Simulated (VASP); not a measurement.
Wanted: the native input for a VASP 6.6.1 run.

- Task: single point
- Functional: PBE
- Potentials or basis: VASP PAW PBE potentials, release 64 (Ga_d, N)
- Cutoff: 600 eV
- k mesh: 10 × 10 × 10
- Occupations: gaussian, width 0.01 eV
- Spin: no spin polarisation
- Dipole correction: no
- Further INCAR settings: ALGO = Normal; EDIFF = 1e-06; NBANDS = 16

The structure of GaN lies in POSCAR:

```
GaN
1.0
    0.0000000000      2.2516686870      2.2516686870
    2.2516686870      0.0000000000      2.2516686870
    2.2516686870      2.2516686870      0.0000000000
Ga N
1 1
Direct
    0.0000000000      0.0000000000      0.0000000000
    0.2500000000      0.2500000000      0.2500000000
```

These files were run (other wordings do the same):

INCAR

```
PREC     = Accurate       # precision mode
ENCUT    = 600            # plane-wave cutoff, eV
EDIFF    = 1E-6           # SCF threshold, eV
ISMEAR   = 0              # smearing method
SIGMA    = 0.01           # smearing width, eV
LREAL    = False          # projectors in reciprocal space
LASPH    = True           # aspherical terms in the spheres
NELM     = 120            # most SCF steps
ALGO     = Normal         # electronic algorithm
ISIF     = 2              # what is computed and relaxed
LWAVE    = False          # write WAVECAR
LCHARG   = False          # write CHGCAR
GGA      = PE             # functional
NBANDS   = 16             # bands
GGA_COMPAT= False
```

KPOINTS

```
regular mesh
0
Gamma
  10 10 10
```

Potentials or basis: VASP PAW PBE potentials, release 64 (Ga_d, N).

Command:

```bash
$ cat potpaw_PBE.64/Ga_d/POTCAR potpaw_PBE.64/N/POTCAR > POTCAR
$ mpirun -np 1 vasp_std > vasp.out
```

Results of the run:

```yaml
Pressure: 5.4 GPa
Band_gap_on_the_k_mesh: 1.74 eV
```

Caveat: the cell stands under pressure.

Wall time 19 s on 1 thread of Intel Xeon 8481C, on a shared host, peak memory 0.17 GiB.
